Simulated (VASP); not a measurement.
# SnSe (P6_3mc) in VASP: single point with PBEsol

Aim: the single point of SnSe with PBEsol.

Everything below comes from runs of VASP 6.6.1. Logs are shortened: lines on timing, memory, paths and dates and some standing lists are left out, and cuts for length are marked.

## Step 1: The cell of the first run

Symmetry: P6_3mc, No. 186, hexagonal system. The conventional cell has a = 5.075 Å, b = 5.075 Å, c = 6.174 Å, α = 90.00°, β = 90.00°, γ = 120.00°. Sn (site symmetry 3m) has 5 Se at 2.80 to 3.38 Å within 3.7 Å. Within 3.7 Å of Se (site symmetry 3m) lie 5 Sn at 2.80 to 3.38 Å.

## Step 2: Single point, PBEsol

The input, INCAR:

```
PREC     = Accurate       # precision mode
ENCUT    = 500            # plane-wave cutoff, eV
EDIFF    = 1E-6           # SCF threshold, eV
ISMEAR   = 0              # smearing method
SIGMA    = 0.01           # smearing width, eV
LREAL    = F              # projectors in reciprocal space
LASPH    = T              # aspherical terms in the spheres
NELM     = 120            # most SCF steps
ALGO     = Normal         # electronic algorithm
ISIF     = 2              # what is computed and relaxed
LWAVE    = F              # write WAVECAR
LCHARG   = F              # write CHGCAR
GGA      = PS             # functional
NBANDS   = 28             # bands
GGA_COMPAT= F
```

The input, KPOINTS:

```
Automatic mesh
0
Gamma
  6 6 2
```

The input, POSCAR:

```
SnSe
1.0
    5.0747781426      0.0000000000      0.0000000000
   -2.5373890713      4.3948867901      0.0000000000
    0.0000000000      0.0000000000      6.1736757435
Sn Se
2 2
Direct
    0.3333333333      0.6666666667     -0.0391356268
    0.6666666667      0.3333333333      0.4608643732
    0.3333333333      0.6666666667      0.4141356268
    0.6666666667      0.3333333333      0.9141356268
```

Potentials or basis: VASP PAW PBE potentials, release 64 (Sn_d, Se).

Run with:

```console
cat potpaw_PBE.64/Sn_d/POTCAR potpaw_PBE.64/Se/POTCAR > POTCAR
mpirun -np 1 vasp_std > vasp.out
```

OUTCAR:

```text
PREC = Accurate
   ENCUT = 500
   EDIFF = 1E-6
   ISMEAR = 0
   LREAL = F
   LASPH = T
   NELM = 120
   ISIF = 2
   GGA = PS

 ion  position               nearest neighbor table
   1  0.333  0.667  0.961-   3 2.80   4 2.94   4 2.94   4 2.94
   2  0.667  0.333  0.461-   4 2.80   3 2.94   3 2.94   3 2.94
   3  0.333  0.667  0.414-   1 2.80   2 2.94   2 2.94   2 2.94
   4  0.667  0.333  0.914-   2 2.80   1 2.94   1 2.94   1 2.94

  LATTYP: Found a hexagonal cell.
 ALAT       =     5.0747781426
 C/A-ratio  =     1.2165410132

  Lattice vectors:

 A1 = (   5.0747781426,   0.0000000000,   0.0000000000)
 A2 = (  -2.5373890713,   4.3948867901,   0.0000000000)
 A3 = (   0.0000000000,   0.0000000000,   6.1736757435)

Analysis of symmetry for initial positions (statically):
=====================================================================
 Subroutine PRICEL returns:
 Original cell was already a primitive cell.

 Routine SETGRP: Setting up the symmetry group for a
 hexagonal supercell.

 Subroutine GETGRP returns: Found 12 space group operations
 (whereof  6 operations were pure point group operations)
 out of a pool of 24 trial point group operations.

The static configuration has the point symmetry C_3v.
 The point group associated with its full space group is C_6v.

Analysis of symmetry for dynamics (positions and initial velocities):
=====================================================================
 Subroutine PRICEL returns:
 Original cell was already a primitive cell.

 Routine SETGRP: Setting up the symmetry group for a
 hexagonal supercell.

 Subroutine GETGRP returns: Found 12 space group operations
 (whereof  6 operations were pure point group operations)
 out of a pool of 24 trial point group operations.

The dynamic configuration has the point symmetry C_3v.
 The point group associated with its full space group is C_6v.

 Subroutine INISYM returns: Found 12 space group operations
 (whereof  6 operations are pure point group operations),
 and found     1 'primitive' translations

----------------------------------------------------------------------------------------

                                     Primitive cell

  volume of cell :     137.6920

  direct lattice vectors                    reciprocal lattice vectors
     5.074778143  0.000000000  0.000000000     0.197052949  0.113768573  0.000000000
[... 77 lines left out ...]
   ENCUT  =  500.0 eV  36.75 Ry    6.06 a.u.   9.25  9.25 11.26*2*pi/ulx,y,z
   NELM   =    120;   NELMIN=  2; NELMDL= -5     # of ELM steps
   EDIFF  = 0.1E-05   stopping-criterion for ELM
   LREAL  =      F    real-space projection
   EDIFFG = 0.1E-04   stopping-criterion for IOM
   NSW    =      0    number of steps for IOM
   IBRION =     -1    ionic relax: 0-MD 1-quasi-New 2-CG
   NFREE  =      0    steps in history (QN), initial steepest desc. (CG)
   ISIF   =      2    stress and relaxation
   ISYM   =      2    0-nonsym 1-usesym 2-fastsym
   POTIM  = 0.5000    time-step for ionic-motion
   TEBEG  =    0.0;   TEEND  =   0.0 temperature during run
   PSTRESS=    0.0 pullay stress
   NELECT =      40.0000    total number of electrons
   NUPDOWN=      -1.0000    fix difference up-down
   EMIN   =  10.00;   EMAX   =-10.00  energy-range for DOS
   EFERMI =   0.00;   METHOD = LEGACY
   ISMEAR =     0;   SIGMA  =   0.01  broadening in eV -4-tet -1-fermi 0-gaus
   EFERMI_NEDOS =   21; number of points for ismear=-14 and -15
   IALGO  =     38    algorithm
   IMIX   =      4    mixing-type and parameters
     AMIX     =   0.40;   BMIX     =  1.00
     AMIX_MAG =   1.60;   BMIX_MAG =  1.00
  volume/ion in A,a.u.               =      34.42       232.30
  Fermi-wavevector in a.u.,A,eV,Ry     =   1.084240  2.048916 15.994679  1.175576
  Thomas-Fermi vector in A             =   2.220325
   LORBIT       =      0    0 simple, 1 ext, 2 COOP (PROOUT), +10 PAW based schemes
   GGA     = PS    functional components
   LHFCALC =     F    Hartree Fock is set to
   AEXX    =    0.0000 exact exchange contribution
   IVDW    =     0    specifies the selected vdW correction
   LEPSILON=     F    determine dielectric tensor
   LRPA    =     F    only Hartree local field effects (RPA)
 non-spin polarized calculation
 Gauss-broadening in eV      SIGMA  =   0.01
  energy-cutoff  :      500.00
  volume of cell :      137.69
 maximum number of plane-waves:      3516
 NGX is ok and might be reduce to    40

 number of electron      40.0000006 magnetization

 Free energy of the ion-electron system (eV)
  ---------------------------------------------------
  ext. energy  EPLUGINS =         0.00000000
  ---------------------------------------------------
  free energy    TOTEN  =       -16.95118532 eV

  energy without entropy =      -16.95118532  energy(sigma->0) =      -16.95118532

 E-fermi :   3.6203     XC(G=0):  -8.4544

 val. band max:        3.5631491417   @ k =   0.3333   0.3333   0.5000
 cond. band min:       4.3875528912   @ k =   0.3333   0.3333   0.5000
 fundamental gap:      0.8244037496
 Fermi energy:         3.6202674169

 k-point     1 :       0.0000    0.0000    0.0000
  band No.  band energies     occupation
      1     -18.0470      2.00000
      2     -18.0249      2.00000
      3     -18.0218      2.00000
      4     -18.0218      2.00000
      5     -18.0182      2.00000
      6     -18.0182      2.00000
[... 423 lines left out ...]
     27       9.1754      0.00000
     28       9.1754      0.00000

------------------------ aborting loop because EDIFF is reached ----------------------------------------

  FORCE on cell =-STRESS in cart. coord.  units (eV):
  Direction    XX          YY          ZZ          XY          YZ          ZX
  --------------------------------------------------------------------------------------
  -------------------------------------------------------------------------------------
  Total       -1.4733627     -1.4733627      1.8446519      0.0000000      0.0000000      0.0000000
  in kB      -17.1439816    -17.1439816     21.4642855      0.0000000      0.0000000      0.0000000
  external PRESSURE =      -4.2745592 kB  Pullay stress =       0.0000000 kB

 VOLUME and BASIS-vectors are now :
 -----------------------------------------------------------------------------
  energy-cutoff  :      500.00
  volume of cell :      137.69
      direct lattice vectors                 reciprocal lattice vectors
     5.074778143  0.000000000  0.000000000     0.197052949  0.113768573  0.000000000
    -2.537389071  4.394886790  0.000000000     0.000000000  0.227537147  0.000000000
     0.000000000  0.000000000  6.173675743     0.000000000  0.000000000  0.161978057

 POSITION                                       TOTAL-FORCE (eV/Angst)
 -----------------------------------------------------------------------------------
     -0.00000      2.92992      5.93207         0.000000      0.000000      0.129522
      2.53739      1.46496      2.84523        -0.000000     -0.000000      0.129522
     -0.00000      2.92992      2.55674        -0.000000     -0.000000     -0.129522
      2.53739      1.46496      5.64358        -0.000000     -0.000000     -0.129522
 -----------------------------------------------------------------------------------
    total drift:                               -0.000000      0.000000      0.000576

  FREE ENERGIE OF THE ION-ELECTRON SYSTEM (eV)
  ---------------------------------------------------
  free  energy   TOTEN  =       -16.9511853213 eV

  energy  without entropy=      -16.9511853213  energy(sigma->0) =      -16.95118532
```

OSZICAR:

```text
N       E                     dE             d eps       ncg     rms          rms(c)
DAV:   1     0.345778546981E+03    0.34578E+03   -0.18694E+04   804   0.163E+03
DAV:   2     0.310484071777E+02   -0.31473E+03   -0.30719E+03   812   0.426E+02
DAV:   3    -0.151955616280E+02   -0.46244E+02   -0.44925E+02   964   0.149E+02
DAV:   4    -0.174090146534E+02   -0.22135E+01   -0.22020E+01   912   0.344E+01
DAV:   5    -0.174641764197E+02   -0.55162E-01   -0.55150E-01  1016   0.591E+00    0.445E+00
DAV:   6    -0.169609975369E+02    0.50318E+00   -0.11872E+00  1068   0.533E+00    0.268E+00
DAV:   7    -0.169508256389E+02    0.10172E-01   -0.23440E-01   932   0.178E+00    0.131E+00
DAV:   8    -0.169504708521E+02    0.35479E-03   -0.24317E-02   916   0.105E+00    0.183E-01
DAV:   9    -0.169504014826E+02    0.69370E-04   -0.46228E-03   904   0.419E-01    0.783E-02
DAV:  10    -0.169509993660E+02   -0.59788E-03   -0.88801E-04   880   0.125E-01    0.349E-02
DAV:  11    -0.169511634914E+02   -0.16413E-03   -0.21371E-04   900   0.683E-02    0.117E-02
DAV:  12    -0.169511787557E+02   -0.15264E-04   -0.21151E-05   844   0.258E-02    0.465E-03
DAV:  13    -0.169511847981E+02   -0.60424E-05   -0.83312E-06   712   0.120E-02    0.301E-03
DAV:  14    -0.169511853213E+02   -0.52319E-06   -0.97638E-07   648   0.878E-03
   1 F= -.16951185E+02 E0= -.16951185E+02  d E =-.212474E-17
```

stdout:

```text
POSCAR found type information on POSCAR SnSe
 POSCAR found :  2 types and       4 ions
 scaLAPACK will be used
 -----------------------------------------------------------------------------
|                                                                             |
|                                                                             |
|     You enforced a specific xc type in the INCAR file but a different       |
|     I HOPE YOU KNOW WHAT YOU ARE DOING!                                     |
|                                                                             |
 -----------------------------------------------------------------------------

 LDA part: xc-table for (Slater+PW92), standard interpolation
 POSCAR, INCAR and KPOINTS ok, starting setup
 FFT: planning ... GRIDC
 FFT: planning ... GRID_SOFT
 FFT: planning ... GRID
 WAVECAR not read
 entering main loop
```

Wall time 56 s (1 thread of Intel Xeon 8481C, shared host); peak memory 0.26 GiB.

What came out:

| Property | Result |
| --- | --- |
| Free energy | -16.9512 eV |
| Pressure | -0.4 GPa |
| Largest force | 0.130 eV/Å |
| Band gap on the k mesh | 0.82 eV |

Forces on the atoms (eV/Å):
```
Sn   0.000  0.000  0.130
Sn   0.000  0.000  0.130
Se   0.000  0.000 -0.130
Se   0.000  0.000 -0.130
```

Levels at points of the mesh, in eV from the valence-band top:
| k point | band 18 | band 19 | band 20 | band 21 | band 22 | band 23 |
| --- | --- | --- | --- | --- | --- | --- |
| (0.00, 0.00, 0.00) | -2.29 | -2.29 | -2.29 | 1.03 | 1.03 | 2.63 |
| (0.50, 0.00, 0.00) | -2.64 | -2.13 | -0.76 | 2.10 | 2.87 | 2.94 |
| (0.00, 0.00, 0.50) | -2.98 | -1.64 | -1.64 | 1.51 | 1.51 | 1.51 |
| (0.50, 0.00, 0.50) | -2.49 | -0.85 | -0.85 | 0.98 | 0.98 | 2.72 |

Caveat: the k points lie up to 0.51 Å⁻¹ apart; the structure was generated, so it needn't be the stable form of SnSe; the PAW data sets were made with another functional, which shifts forces and pressure a little; spin-orbit coupling is left out, which moves the levels of the heavy elements. A k mesh can miss the band edges.
